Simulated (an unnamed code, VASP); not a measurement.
**AlCu in VASP and in the unnamed code**

POSCAR

```
AlCu
1.0
    0.0000000000      2.4466388135      2.4466388135
    2.4466388135      0.0000000000      2.4466388135
    2.4466388135      2.4466388135      0.0000000000
Cu Al
1 1
Direct
    0.0000000000      0.0000000000      0.0000000000
    0.5000000000      0.5000000000      0.5000000000
```

INCAR.step1

```
PREC     = Accurate       # precision mode
ENCUT    = 520            # plane-wave cutoff, eV
ISMEAR   = -1             # smearing method
SIGMA    = 0.08           # smearing width, eV
LREAL    = False          # projectors in reciprocal space
LASPH    = True           # aspherical terms in the spheres
NELM     = 60             # most SCF steps
NBANDS   = 14             # bands
GGA      = PE             # functional
ALGO     = Normal         # electronic algorithm
EDIFF    = 1E-4           # SCF threshold, eV
LWAVE    = True           # write WAVECAR
LCHARG   = False          # write CHGCAR
```

INCAR.step2

```
PREC     = Accurate       # precision mode
ENCUT    = 520            # plane-wave cutoff, eV
EDIFF    = 1E-7           # SCF threshold, eV
ISMEAR   = -1             # smearing method
SIGMA    = 0.08           # smearing width, eV
LREAL    = False          # projectors in reciprocal space
LASPH    = True           # aspherical terms in the spheres
NELM     = 60             # most SCF steps
ALGO     = Normal         # electronic algorithm
ISIF     = 2              # what is computed and relaxed
LWAVE    = False          # write WAVECAR
LCHARG   = True           # write CHGCAR
METAGGA  = R2SCAN         # meta-GGA
LMIXTAU  = True         
LELF     = True           # ELF
LVHAR    = True         
NBANDS   = 14             # bands
ISTART   = 1
```

Contents of KPOINTS:

```
Automatic mesh
0
Gamma
  13 13 13
```

Input for the unnamed code:

```yaml
crystal:
  lattice:
    - [0.0, 2.4466388135, 2.4466388135]
    - [2.4466388135, 0.0, 2.4466388135]
    - [2.4466388135, 2.4466388135, 0.0]
  atoms:
    - { symbol: Cu, position: [0.0, 0.0, 0.0] }
    - { symbol: Al, position: [0.5, 0.5, 0.5] }
kpoints:
  mp_grid: { grid: [13, 13, 13] }
scf:
  occupations: { method: fermi_dirac, width: 0.08 }
hamiltonian:
  xc: r2scan
  pseudopotentials: { kind: paw }
output:
  forces: true
  stress: true
  eigenvalues: true
  populations: true
  write_density: true
  write_potential: true
  elf: true
  volumetric_format: npy
```

Change from the starting cell: volume scaled by 0.94, PAW files.

Alike in both runs: task single point; functional r2SCAN; k mesh 13 × 13 × 13; occupations fermi-dirac, width 0.08 eV; no spin polarisation.

```csv
,VASP,unnamed code
version,VASP 6.6.1,unnamed code
potentials or method,"VASP PAW PBE potentials, release 64 (Cu, Al)","PAW with the unnamed code's default frozen-core files, scalar-relativistic"
plane-wave cutoff (eV),520,500
valence electrons in the cell,14,22
```

|  | VASP | unnamed code | unnamed code less VASP |
| --- | --- | --- | --- |
| pressure (GPa) | 6.2 | 6.2 | +0.04 |

VASP's potentials were made for PBE, not for r2SCAN. VASP's potentials hold 14 valence electrons a cell and the unnamed code's 22, so a difference there can come from the potentials and not from the codes.

Time and hardware:

- unnamed code: 7.2 s of wall time on 1 thread of an Arm Neoverse V2, started by `dft run input.yaml --threads 1 --pin off --max-ram 2048MiB --backend cpu --events-out ev --progress --plain --runs-dir out`.

Each run was timed once on a shared host, so it is rough. A run may also have computed things that aren't shown. The unnamed code was a development build.
